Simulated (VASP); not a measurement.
A run of VASP 6.6.1:

The input INCAR:

```
  PREC = Accurate
  ENCUT = 520
  EDIFF = 1E-6
  ISMEAR = 0
  SIGMA = 0.05
  LREAL = F
  LASPH = T
  NELM = 150
  ALGO = Normal
  ISIF = 2
  LWAVE = F
  LCHARG = T
  ISPIN = 2
  MAGMOM = 7 7 7 -7 -7 -7 0 0
  LORBIT = 11
  LMAXMIX = 6
  LDAU = T
  LDAUTYPE = 2
  LDAUL = 3 -1
  LDAUU = 6 0
  LDAUJ = 0 0
  LDAUPRINT = 1
  GGA = PE
  LVHAR = T
  NBANDS = 69
  KPAR = 2
```

KPOINTS

```
Automatic mesh
0
Gamma
  6 6 3
```

POSCAR

```
Eu3Si
1.0
    5.0006216529      0.0000000000      0.0000000000
    0.0000000000      5.0006216529      0.0000000000
    0.0000000000      0.0000000000     10.0012433058
Eu Si
6 2
Direct
    0.0000000000      0.5000000000      0.2500000000
    0.5000000000      0.5000000000      0.0000000000
    0.5000000000      0.0000000000      0.2500000000
    0.0000000000      0.5000000000      0.7500000000
    0.5000000000      0.5000000000      0.5000000000
    0.5000000000      0.0000000000      0.7500000000
    0.0000000000      0.0000000000      0.0000000000
    0.0000000000      0.0000000000      0.5000000000
```

Potentials or basis: VASP PAW PBE potentials, release 64 (Eu, Si).

Launch:

```bash
$ cat potpaw_PBE.64/Eu/POTCAR potpaw_PBE.64/Si/POTCAR > POTCAR
$ mpirun -np 2 vasp_std > vasp.out
```

Hardware: 2 MPI ranks on Intel(R) Xeon(R) Platinum 8488C (Sapphire Rapids), with other jobs on the host.

How long does it take, and how much memory?

Run time: 31 min on 2 MPI ranks on Intel(R) Xeon(R) Platinum 8488C (Sapphire Rapids), on a shared host, peak memory 0.77 GiB a rank. Counts: scf iterations 57, k points 20.
